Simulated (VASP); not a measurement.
Dy3Br:

```
CELL_PARAMETERS angstrom
1.91448 -2.68109 0.00000
1.91448 2.68109 0.00000
0.00000 0.00000 10.95686
ATOMIC_POSITIONS crystal
Dy 0.50000 0.50000 0.74671
Dy 0.00000 0.00000 0.50000
Dy 0.50000 0.50000 0.25329
Br 0.00000 0.00000 0.00000
```

The cell was built from a structure type or drawn by symmetry, and may not be a known phase.

```yaml
Program: VASP 6.6.1
Task: relaxation of cell and atoms
Functional: PBE
Potentials_or_basis: VASP PAW PBE potentials, release 64 (Dy_3, Br), 4f in core
Cutoff: 500 eV
k_mesh: 6 × 6 × 2
Occupations: gaussian, width 0.1 eV
Spin: no spin polarisation
```

At the start: pressure 3.8 GPa; volume 28.12 Å³/atom.

**Question.** Where does the relaxation end?

**Answer.** Over 14 steps the energy falls by 194.3 meV/atom and the volume is 29.67 Å³/atom (+5.5 %); space group Cmmm (No. 65, to 0.1 Å) before and after.

Step by step:
| step | energy change (eV) | largest force (eV/Å) | pressure (GPa) | volume (Å³) |
| --- | --- | --- | --- | --- |
| 1 | 0.0000 | 1.0808 | 3.80 | 112.48 |
| 2 | -0.6113 | 0.6577 | -0.73 | 123.17 |
| 3 | -0.6372 | 0.5537 | -1.63 | 126.21 |
| 4 | -0.6371 | 0.5647 | -1.54 | 125.87 |
| 5 | -0.7023 | 0.5084 | -0.31 | 121.17 |
| 6 | -0.7125 | 0.4590 | 0.56 | 118.37 |
| 7 | -0.7489 | 0.2513 | 0.44 | 118.16 |
| 8 | -0.7662 | 0.0141 | 0.31 | 117.88 |
| 9 | -0.7714 | 0.0031 | -0.20 | 119.32 |
| 10 | -0.7716 | 0.0001 | -0.33 | 119.70 |
| 11 | -0.7756 | 0.0278 | -0.14 | 119.09 |
| 12 | -0.7767 | 0.0503 | 0.02 | 118.60 |
| 13 | -0.7767 | 0.0527 | 0.04 | 118.55 |
| 14 | -0.7771 | 0.0345 | -0.01 | 118.68 |

Final structure:
```
Dy Br
1.0
     1.91293   -2.99374    0.00000
     1.91293    2.99374    0.00000
     0.00000    0.00000   10.36182
Dy Br
3 1
Direct
  0.50000 0.50000 0.76734
  0.00000 0.00000 0.50000
  0.50000 0.50000 0.23266
  0.00000 0.00000 0.00000
```

Caveat: the run has no spin polarisation.

The PBE cell relaxation behind this (4 atoms in its input) took 5.5 min of wall time on one MPI rank of Intel Xeon Platinum 8488C (Sapphire Rapids). Command: `mpirun -np 1 vasp_std > vasp.out`. The host was shared with other jobs.
